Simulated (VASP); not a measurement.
Write the native input for VASP 6.6.1 that does the following.

| Property | Result |
| --- | --- |
| Task | single point |
| Functional | PBE |
| Potentials or basis | VASP PAW PBE potentials, release 64 (Co_sv, O) |
| Cutoff | 700 eV |
| k mesh | 12 × 12 × 12 |
| Occupations | gaussian, width 0.02 eV |
| Spin | no spin polarisation |
| Hubbard terms | Co d U = 3.32 eV |
| Dipole correction | no |
| Further INCAR settings | ALGO = Normal; EDIFF = 1e-06; NBANDS = 18 |

The structure of CoO lies in POSCAR:

```
CoO
1.0
    1.4316541767      0.8265659243      2.3202937309
   -1.4316541767      0.8265659243      2.3202937309
    0.0000000000     -1.6531318486      2.3202937309
Co O
1 1
Direct
    0.0000000000      0.0000000000      0.0000000000
    0.5000000000      0.5000000000      0.5000000000
```

These files were run (other wordings do the same):

INCAR

```
SYSTEM = CoO
PREC = Accurate
ENCUT = 700
EDIFF = 1E-6
ISMEAR = 0
SIGMA = 0.02
LREAL = .False.
LASPH = .True.
NELM = 200
ALGO = Normal
ISIF = 2
LWAVE = .False.
LCHARG = .False.
LMAXMIX = 4
LDAU = .True.
LDAUTYPE = 2
LDAUL = 2 -1
LDAUU = 3.32 0
LDAUJ = 0 0
LDAUPRINT = 1
GGA = PE
NBANDS = 18
GGA_COMPAT = .False.
```

KPOINTS

```
Automatic mesh
0
Gamma
  12 12 12
  0 0 0
```

Potentials or basis: VASP PAW PBE potentials, release 64 (Co_sv, O).

Command:

```console
$ cat potpaw_PBE.64/Co_sv/POTCAR potpaw_PBE.64/O/POTCAR > POTCAR
$ mpirun -np 1 vasp_std > vasp.out
```

It gave:

The pressure is 11.2 GPa. The band gap on the k mesh is zero (an odd number of electrons rules out a gap without spin polarisation).

Caveat: the cell stands under pressure; an odd number of electrons without spin polarisation forces a metal; a magnetic or distorted state may lie lower; the run has no spin polarisation; U without spin polarisation on a metal has little footing.

Run time: 97 s on 1 thread of Intel(R) Xeon(R) Platinum 8259CL CPU @ 2.50GHz (Skylake/Cascade Lake) (shared host), peak memory 0.21 GiB.
